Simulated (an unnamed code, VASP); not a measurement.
**One calculation of Ti, two programs**

File INCAR:

```
SYSTEM = Ti
  PREC = Accurate
  ENCUT = 500
  EDIFF = 1E-6
  ISMEAR = -1
  SIGMA = 0.1
  LREAL = .False.
  LASPH = .True.
  NELM = 120
  ALGO = Normal
  ISIF = 2
  LWAVE = .False.
  LCHARG = .True.
  GGA = RE
  LELF = .True.
  LVHAR = .True.
  NBANDS = 19
  GGA_COMPAT = .False.
```

File KPOINTS:

```
regular mesh
0
Gamma
  16 16 8
  0 0 0
```

File POSCAR:

```
Ti
1.0
   -1.9083884551      1.5657583370      1.3971249491
    1.5657583370     -1.9083884551      1.3971249491
    3.4722318292      3.4722318292     -2.0246526380
Ti
2
Direct
    0.9584032311      0.0415967689      0.0000000000
    0.7915967689      0.2084032311      0.5000000000
```

Input for the unnamed code:

```yaml
crystal:
  lattice:
    - [-1.9083884551, 1.565758337, 1.3971249491]
    - [1.565758337, -1.9083884551, 1.3971249491]
    - [3.4722318292, 3.4722318292, -2.024652638]
  atoms:
    - { symbol: Ti, position: [0.9584032311, 0.0415967689, 0.0] }
    - { symbol: Ti, position: [0.7915967689, 0.2084032311, 0.5] }
hamiltonian:
  xc: revpbe
  pseudopotentials:
    kind: paw
    paw:
      Ti: "pseudopotentials/Ti.paw"
basis:
  ecutwfc: 420
  fft_grid_basis: typed
kpoints:
  mp_grid: { grid: [16, 16, 8], shift: [0, 0, 0] }
magnetization:
  spin_polarized: false
scf:
  occupations: { method: fermi_dirac, width: 0.1 }
  lower_state_search: "off"
output:
  stress: true
  write_density: true
  write_potential: true
  elf: true
  volumetric_format: npy
```

Alike in both runs: task single point; functional revPBE; k mesh 16 × 16 × 8; occupations fermi-dirac, width 0.1 eV; no spin polarisation.

|  | VASP | unnamed code |
| --- | --- | --- |
| version | VASP 6.6.1 | unnamed code |
| potentials or method | VASP PAW PBE potentials, release 64 (Ti_sv) | plane waves (420 eV) with PAW, scalar-relativistic |
| plane-wave cutoff (eV) | 500 | 420 |
| valence electrons in the cell | 24 | 24 |

```tsv
	VASP	unnamed code	unnamed code less VASP
pressure (GPa)	16.6	17.0	+0.48
traceless stress, the component that is largest in VASP (GPa)	0.16	0.16	+0.003
```

VASP's potentials were made for PBE, not for revPBE. With one functional, cell and mesh, what is left measures potentials, basis and numerics.

Cost of the runs:

|  | unnamed code | VASP |
| --- | --- | --- |
| wall time | 7.8 s | not given |
| run on | 2 threads | 1 core |
| processor | Intel Xeon Platinum 8488C (Sapphire Rapids) | virtual AMD Turin |
| launch command | not recorded | `mpirun -np 1 vasp_std > vasp.out` |

Each time is that of a single run on a shared host, so it is rough. A run may also have computed things that aren't shown. The unnamed code was a development build. These times show the scale of the cost.
